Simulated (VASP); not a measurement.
Br, 8 atoms in the cell. Symmetry: Pm-3n, No. 223, cubic system. Conventional cell: a = 5.762 Å, b = 5.762 Å, c = 5.762 Å, α = 90.00°, β = 90.00°, γ = 90.00°. Within 4.2 Å of Br (site symmetry m-3) lie 12 Br at 3.22 Å. Br (site symmetry -4m2) has 14 Br at 2.88 to 3.53 Å within 3.8 Å. 

```yaml
Program: VASP 6.6.1
Task: single point
Functional: PBEsol
Potentials_or_basis: VASP PAW PBE potentials, release 64 (Br)
Cutoff: 520 eV
k_mesh: 8 × 8 × 8
Occupations: gaussian, width 0.1 eV
Spin: no spin polarisation
Dipole_correction: no
Further_INCAR_settings: ALGO = Normal; EDIFF = 1e-06; NBANDS = 38
```

Potentials or basis: VASP PAW PBE potentials, release 64 (Br).

Launch:

```console
$ cat potpaw_PBE.64/Br/POTCAR > POTCAR
$ mpirun -np 1 vasp_std > vasp.out
```

Hardware: 1 thread of Intel(R) Xeon(R) Platinum 8488C (Sapphire Rapids), with other jobs on the host.

Problem. Estimate the wall time of this run.

Solution. It took 2.2 min on 1 thread of Intel(R) Xeon(R) Platinum 8488C (Sapphire Rapids), on a shared host, peak memory 0.41 GiB. Counts: scf iterations 11, k points 35.
